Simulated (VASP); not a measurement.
Wanted: the native input for a VASP 6.6.1 run.

* Task: single point
* Functional: PBE
* Potentials or basis: VASP PAW PBE potentials, release 64 (Zn, Si, N)
* Cutoff: 520 eV
* k mesh: 6 × 6 × 2
* Occupations: gaussian, width 0.1 eV
* Spin: collinear spin, ferromagnetic start
* Starting moments: [0.0, 0.0, 0.0, 1.0, 1.0, 1.0] μB
* Dipole correction: no
* Further INCAR settings: ALGO = Normal; EDIFF = 1e-06; NBANDS = 34

The structure of Zn2SiN3 lies in POSCAR:

```
Zn2SiN3
1.0
    3.5980417800      0.0000000000      0.0000000000
   -1.7990208900      3.1159955900      0.0000000000
    0.0000000000      0.0000000000      8.2502923700
Zn Si N
2 1 3
Direct
    0.0000000000      0.0000000000      0.7159015700
    0.0000000000      0.0000000000      0.2840984300
    0.0000000000      0.0000000000      0.5000000000
    0.3333333300      0.6666666700      0.5000000000
    0.6666666700      0.3333333300      0.5000000000
    0.0000000000      0.0000000000      0.0000000000
```

The cell was generated, and may not be a known phase.

One way to write it, as run:

INCAR

```
SYSTEM = Zn2SiN3
  PREC = Accurate
  ENCUT = 520
  EDIFF = 1E-6
  ISMEAR = 0
  SIGMA = 0.1
  LREAL = .FALSE.
  LASPH = .TRUE.
  NELM = 150
  ALGO = Normal
  ISIF = 2
  LWAVE = .FALSE.
  LCHARG = .FALSE.
  ISPIN = 2
  MAGMOM = 0 0 0 1 1 1
  LORBIT = 11
  GGA = PE
  NBANDS = 34
```

KPOINTS

```
regular mesh
0
G
  6 6 2
  0 0 0
```

Potentials or basis: VASP PAW PBE potentials, release 64 (Zn, Si, N).

Command:

```console
$ cat potpaw_PBE.64/Zn/POTCAR potpaw_PBE.64/Si/POTCAR potpaw_PBE.64/N/POTCAR > POTCAR
$ mpirun -np 1 vasp_std > vasp.out
```

It gave:

The pressure is 25.8 GPa. The largest force is 15.367 eV/Å and the net moment is 2.73 μB per cell. The site moments are Zn +0.05; Si +0.02; N +0.32, +1.16 (each value once) μB and the valence electrons inside the program's atomic spheres are Zn 11.01; Si 1.84; N 3.53, 3.35 (each value once).

Caveat: the k points lie up to 0.38 Å⁻¹ apart; forces of over 1 eV/Å act on the atoms, so gaps and moduli don't describe the material at rest.

Wall time 3.9 min on 1 thread of Intel Xeon 8259CL, on a shared host, peak memory 0.25 GiB.
